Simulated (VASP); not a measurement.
Write the native input for VASP 6.6.1 that does the following.

| Quantity | Value |
| --- | --- |
| Task | single point |
| Functional | r2SCAN |
| Dispersion | D3(BJ) |
| Potentials or basis | VASP PAW PBE potentials, release 64 (O, H, C) |
| Cutoff | 520 eV |
| k mesh | 1 × 1 × 1 |
| Occupations | fermi-dirac, width 0.02 eV |
| Spin | no spin polarisation |
| Dipole correction | no |
| Further INCAR settings | LREAL = Auto; ALGO = Normal; EDIFF = 1e-06; NBANDS = 58 |

The system is H18CO9.

```xyz
28
Lattice="6.7018 0.0000 0.0000 0.0000 6.7018 0.0000 0.0000 0.0000 6.7018" Properties=species:S:1:pos:R:3 pbc="T T T"
O     1.2544    3.2466    3.2555
O    -0.2374    0.3310    5.5754
O     4.1098    4.7941    3.1636
O     1.8731   -0.1418    3.3994
O     4.0343    1.2717    1.4633
O     2.5728    3.4376    7.2131
O     6.8557    3.0973    5.8868
O     5.0892    5.0037    0.3266
O     3.9380    1.9708    4.0446
H     2.1052    2.9659    3.6133
H     1.4732    3.5332    2.3549
H    -0.0878    1.2893    5.7045
H     0.3072    0.1044    4.8046
H     4.5407    4.8286    2.2939
H     4.2656    3.9056    3.5107
H     2.1838    0.3673    2.6329
H     2.3784   -0.9732    3.3356
H     4.7662    0.7411    1.1334
H     4.2742    1.5188    2.3829
H     3.2231    4.1305    7.0196
H     3.1220    2.6677    7.4589
H     7.7348    3.2361    6.3035
H     6.9810    3.3447    4.9521
H     5.4991    5.7370   -0.1602
H     5.6422    4.2525    0.0345
H     4.1396   -0.0034    4.4436
H     3.2345    1.0671    5.7213
C     3.7579    0.9802    4.7408
```

One way to write it, as run:

POSCAR

```
H18CO9
1.0
    6.7017590000      0.0000000000      0.0000000000
    0.0000000000      6.7017590000      0.0000000000
    0.0000000000      0.0000000000      6.7017590000
O H C
9 18 1
Direct
    0.1871674312      0.4844417952      0.4857675110
   -0.0354256307      0.0493829265      0.8319306197
    0.6132475235      0.7153473193      0.4720595161
    0.2794974074     -0.0211587017      0.5072364517
    0.6019806031      0.1897593718      0.2183478012
    0.3838958955      0.5129377978      1.0762971045
    1.0229759073      0.4621684840      0.8784035598
    0.7593896966      0.7466248044      0.0487381415
    0.5876134740      0.2940712041      0.6035060455
    0.3141307681      0.4425539959      0.5391591658
    0.2198272602      0.5271998755      0.3513814412
   -0.0131082354      0.1923832339      0.8511916553
    0.0458351815      0.0155848596      0.7169105356
    0.6775418286      0.7205041830      0.3422884262
    0.6364929059      0.5827703785      0.5238443118
    0.3258569846      0.0548084909      0.3928650611
    0.3548863522     -0.1452147074      0.4977162397
    0.7111910398      0.1105776413      0.1691141047
    0.6377794859      0.2266220197      0.3555646596
    0.4809369559      0.6163289011      1.0474226799
    0.4658483074      0.3980556394      1.1129831639
    1.1541465979      0.4828703850      0.9405786684
    1.0416726034      0.4990835208      0.7389299906
    0.8205465965      0.8560370861     -0.0239072542
    0.8418912629      0.6345379996      0.0051488001
    0.6176851194     -0.0005137344      0.6630458193
    0.4826383815      0.1592214090      0.8537084646
    0.5607356956      0.1462639213      0.7073969154
```

INCAR.step1

```
ALGO     = Normal         # electronic algorithm
EDIFF    = 1E-4           # SCF threshold, eV
ENCUT    = 520            # plane-wave cutoff, eV
GGA      = PE             # functional
ISMEAR   = -1             # smearing method
LASPH    = T              # aspherical terms in the spheres
LCHARG   = F              # write CHGCAR
LREAL    = Auto         
LWAVE    = T              # write WAVECAR
NBANDS   = 58             # bands
NELM     = 60             # most SCF steps
PREC     = Accurate       # precision mode
SIGMA    = 0.02           # smearing width, eV
```

INCAR.step2

```
ALGO     = Normal         # electronic algorithm
EDIFF    = 1E-6           # SCF threshold, eV
ENCUT    = 520            # plane-wave cutoff, eV
ISIF     = 2              # what is computed and relaxed
ISMEAR   = -1             # smearing method
ISTART   = 1            
IVDW     = 12             # dispersion correction
LASPH    = T              # aspherical terms in the spheres
LCHARG   = F              # write CHGCAR
LMIXTAU  = T            
LREAL    = Auto         
LWAVE    = F              # write WAVECAR
METAGGA  = R2SCAN         # meta-GGA
NBANDS   = 58             # bands
NELM     = 60             # most SCF steps
PREC     = Accurate       # precision mode
SIGMA    = 0.02           # smearing width, eV
VDW_A1   = 0.49484001   
VDW_A2   = 5.73083694   
VDW_S6   = 1.0          
VDW_S8   = 0.78981345
```

KPOINTS

```
k-points
0
Gamma
  1 1 1
```

Potentials or basis: VASP PAW PBE potentials, release 64 (O, H, C).

Command:

```sh
$ cat potpaw_PBE.64/O/POTCAR potpaw_PBE.64/H/POTCAR potpaw_PBE.64/C/POTCAR > POTCAR
$ cp INCAR.step1 INCAR
$ mpirun -np 1 vasp_gam > vasp.out
$ cp INCAR.step2 INCAR
$ mpirun -np 1 vasp_gam > vasp.out
```

Results of the run:

```
Pressure                   : -0.9 GPa
Largest force              : 0.497 eV/Å
Dispersion energy per atom : -0.017 eV
```

Caveat: the k points lie up to 0.94 Å⁻¹ apart, too coarse for converged energies, forces and pressures; the PAW data sets were made with another functional, which shifts forces and pressure a little.

Run time: 3 min on 1 thread of Intel(R) Xeon(R) 6975P-C (Granite Rapids), with other jobs on the host, peak memory 0.37 GiB.
